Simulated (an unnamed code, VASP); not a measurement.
# ZnCd2Se3 in VASP and in the unnamed code

```
Zn Cd Se
1.0
     4.26576   -0.00122   -0.00042
    -2.13398    3.69205    0.00147
    -0.00184    0.00716   21.08298
Zn Cd Se
2 4 6
Direct
  0.99881 0.99911 0.50481
  0.00176 0.00124 0.83127
  0.66778 0.33487 0.99574
  0.66685 0.33244 0.34285
  0.66518 0.33342 0.66943
  0.99951 0.99828 0.16926
  0.66632 0.33171 0.12238
  0.66565 0.33252 0.47012
  0.66825 0.33454 0.79655
  0.00016 0.99949 0.29590
  0.99857 0.00046 0.62262
  0.00115 0.00191 0.94906
```

Change from the starting cell: cell x1, atoms moved at random (sigma 0.15 Å) and cell strained at random (1.5 %), then relaxed without symmetry.

Alike in both runs: functional PBE; k mesh 6 × 6 × 1; occupations gaussian, width 0.1 eV; no spin polarisation.

The unnamed code relaxed the structure, and its values are those at the end. VASP's run is a single point on that final structure, the one shown.

```csv
,VASP,unnamed code
version,VASP 6.6.1,unnamed code
potentials or method,"VASP PAW PBE potentials, release 64 (Zn, Cd, Se)","scalar-relativistic, plane waves, PAW"
plane-wave cutoff (eV),520,420
valence electrons in the cell,108,200
```

The unnamed code gave:

- gap on the k mesh at the Fermi level (eV): 0.57
- least direct gap on the mesh (eV): 0.57
- pressure (GPa): 0.0
- rms of the force components (eV/Å): 0.005

Q: Which values does VASP return?

A: gap on the k mesh at the Fermi level (eV): 0.57; least direct gap on the mesh (eV): 0.57; pressure (GPa): 0.2; rms of the force components (eV/Å): 0.007.

VASP's potentials hold 108 valence electrons a cell and the unnamed code's 200, so a difference there can come from the potentials and not from the codes.

Time and hardware:

- unnamed code: 95 s of wall time on 4 threads of an Intel Xeon 6975P-C (Granite Rapids), started by `dft run input.yaml --threads 4 --pin off --max-ram 8192MiB --backend cpu --events-out ev --progress --plain --runs-dir out`.

Each run was timed once on a shared host, so it is rough. The unnamed code's time covers its whole relaxation, of 7 steps. The unnamed code was a development build.
